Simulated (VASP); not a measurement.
**GeI: single point with PBE**

Crystal: GeI.

```
CELL_PARAMETERS angstrom
2.24421 -6.78040 0.00000
2.24421 6.78040 0.00000
0.00000 0.00000 5.44420
ATOMIC_POSITIONS crystal
Ge 0.00080 0.99920 0.75000
Ge 0.99920 0.00080 0.25000
I 0.62839 0.37161 0.75000
I 0.37161 0.62839 0.25000
```

```yaml
Program: VASP 6.6.1
Task: single point
Functional: PBE
Potentials_or_basis: VASP PAW PBE potentials, release 64 (Ge_d, I)
Cutoff: 520 eV
k_mesh: 4 × 4 × 4
Occupations: gaussian, width 0.1 eV
Spin: no spin polarisation
```

```yaml
Pressure: -0.1 GPa
Largest_force: 0.006 eV/Å
Band_gap_on_the_k_mesh: zero (bands 21 and 22 overlap by 2.55 eV)
```

Forces on the atoms (eV/Å):
```
Ge   0.000 -0.006  0.000
Ge   0.000  0.006  0.000
I    0.000  0.005  0.000
I    0.000 -0.005  0.000
```

Stress tensor (GPa, compression positive):
```
-0.07  0.00  0.00
 0.00  0.01  0.00
 0.00  0.00 -0.17
```

Levels at points of the mesh, in eV from the Fermi level:
```
           k point  band 19  band 20  band 21  band 22  band 23  band 24
(0.00, 0.00, 0.00)    -3.04    -2.82    -1.81    -0.81     0.71     0.99
(0.50, 0.00, 0.00)    -3.49    -3.37    -2.96     1.04     1.56     1.56
(0.50, 0.50, 0.00)    -2.98    -2.85    -1.61    -1.25     0.70     0.85
(0.00, 0.00, 0.50)    -2.80    -2.80    -0.04    -0.04     1.15     1.15
(0.50, 0.00, 0.50)    -3.20    -3.20     1.19     1.19     1.56     1.56
(0.50, 0.50, 0.50)    -3.03    -3.03     0.04     0.04     1.26     1.26
```

Wall time 2.3 min on 1 thread of Intel Xeon 8259CL, on a shared host, peak memory 0.37 GiB.

Caveat: the k points lie up to 0.37 Å⁻¹ apart, too coarse for converged energies and pressures of a metal; spin-orbit coupling is left out, which moves the levels of the heavy elements.
